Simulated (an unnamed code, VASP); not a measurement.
## Two plane-wave programs on TiGePd3

INCAR

```
SYSTEM = TiGePd3
ALGO = Fast
EDIFF = 1E-6
EDIFFG = -0.04
ENCUT = 600
GGA = PE
IBRION = 2
ISIF = 3
ISMEAR = 0
LASPH = .TRUE.
LCHARG = .FALSE.
LREAL = .FALSE.
LWAVE = .FALSE.
NELM = 80
NSW = 90
PREC = Accurate
SIGMA = 0.1
```

Contents of KPOINTS:

```
k-points
0
G
  4 4 4
  0 0 0
```

File POSCAR:

```
TiGePd3
1.0
    4.4002021400      0.0000000000      0.0000000000
    0.0000000000      4.4002021400      0.0000000000
    0.0000000000      0.0000000000      4.4002021400
Ti Ge Pd
1 1 3
Direct
    0.0000000000      0.0000000000      0.0000000000
    0.5000000000      0.5000000000      0.5000000000
    0.5000000000      0.0000000000      0.0000000000
    0.0000000000      0.5000000000      0.0000000000
    0.0000000000      0.0000000000      0.5000000000
```

Input for the unnamed code:

```yaml
crystal:
  lattice:
    - [4.40020214, 0.0, 0.0]
    - [0.0, 4.40020214, 0.0]
    - [0.0, 0.0, 4.40020214]
  atoms:
    - { symbol: Ti, position: [0.0, 0.0, 0.0] }
    - { symbol: Ge, position: [0.5, 0.5, 0.5] }
    - { symbol: Pd, position: [0.5, 0.0, 0.0] }
    - { symbol: Pd, position: [0.0, 0.5, 0.0] }
    - { symbol: Pd, position: [0.0, 0.0, 0.5] }
basis:
  ecutwfc: 420
kpoints:
  mp_grid: { grid: [4, 4, 4] }
hamiltonian:
  xc: pbe
scf:
  occupations: { method: gaussian, width: 0.1 }
  lower_state_search: "off"
output:
  forces: true
  stress: true
  eigenvalues: true
relax:
  adjacent_minimum: "off"
  f_tol: 0.04
  max_steps: 70
  cell: { stress_tol: 0.4 }
```

Alike in both runs: task relaxation of cell and atoms; functional PBE; k mesh 4 × 4 × 4; occupations gaussian, width 0.1 eV; no spin polarisation.

|  | VASP | unnamed code |
| --- | --- | --- |
| version | VASP 6.6.1 | unnamed code |
| potentials or method | VASP PAW PBE potentials, release 64 (Ti_sv, Ge_d, Pd), cutoff 600 eV | scalar-relativistic, plane waves, PAW |
| valence electrons in the cell | 56 | 80 |

The unnamed code gave:

- gap on the k mesh at the Fermi level, each at its own relaxed structure (eV): none
- relaxed volume (Å³/atom): 20.56
- relaxed cell length with the largest relative difference (Å): 4.685

**Question.** Which values does VASP return?

**Answer.** gap on the k mesh at the Fermi level, each at its own relaxed structure (eV): none; relaxed volume (Å³/atom): 20.67; relaxed cell length with the largest relative difference (Å): 4.693.

A gap of «none» marks a metal or a gap that the smearing closes. VASP's potentials hold 56 valence electrons a cell and the unnamed code's 80, so a difference there can come from the potentials and not from the codes.

Noted on VASP's run: the volume moved by over 15 %.

Cost of the runs:

- unnamed code: 48 s of wall time on 1 thread of an Intel Xeon at 2.5 GHz (Skylake/Cascade Lake), started by `dft run input.yaml --threads 1 --pin off --max-ram 2560MiB --backend cpu --events-out ev --progress --plain --runs-dir out`.

Each time is that of a single run on a shared host, so it is rough. The unnamed code's time covers its whole relaxation, of 5 steps. The unnamed code was a development build.
